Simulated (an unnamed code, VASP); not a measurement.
# One calculation of NaY, two programs

```xyz
4
Lattice="5.9748 0.0000 0.0000 0.0000 3.3560 0.0000 0.0000 0.0000 6.7154" Properties=species:S:1:pos:R:3 pbc="T T T"
Na    4.4811    0.0000    4.3093
Na    1.4937    0.0000    2.4061
Y     4.4811    1.6780    0.8618
Y     1.4937    1.6780    5.8536
```

Alike in both runs: functional PBE; k mesh 8 × 14 × 8; occupations gaussian, width 0.1 eV; no spin polarisation.

The unnamed code relaxed the structure, and its values are those at the end. VASP's run is a single point on that final structure, the one shown.

|  | VASP | unnamed code |
| --- | --- | --- |
| version | VASP 6.6.1 | unnamed code |
| potentials or method | VASP PAW PBE potentials, release 64 (Na_pv, Y_sv) | scalar-relativistic, plane waves, PAW |
| plane-wave cutoff (eV) | 520 | 420 |
| valence electrons in the cell | 36 | 40 |

```tsv
	VASP	unnamed code	unnamed code less VASP
gap on the k mesh at the Fermi level (eV)	none	none	-
pressure (GPa)	0.0	0.0	+0.02
```

A gap of «none» marks a metal or a gap that the smearing closes. With one functional, cell and mesh, what is left measures potentials, basis and numerics. VASP's potentials hold 36 valence electrons a cell and the unnamed code's 40, so a difference there can come from the potentials and not from the codes.

How long it took:

|  | unnamed code | VASP |
| --- | --- | --- |
| wall time | 146 s | not given |
| run on | 1 thread | 1 core |
| processor | Intel Xeon Platinum 8259CL (Skylake/Cascade Lake) | Intel Xeon 8259CL |
| launch command | `dft run input.yaml --threads 1 --pin off --max-ram 2560MiB --backend cpu --events-out ev --progress --plain --runs-dir out` | `mpirun -np 1 vasp_std > vasp.out` |

Each run was timed once on a host shared with other jobs, which can slow it. The unnamed code's time covers its whole relaxation, of 4 steps. The unnamed code was a development build. These times show the scale of the cost.
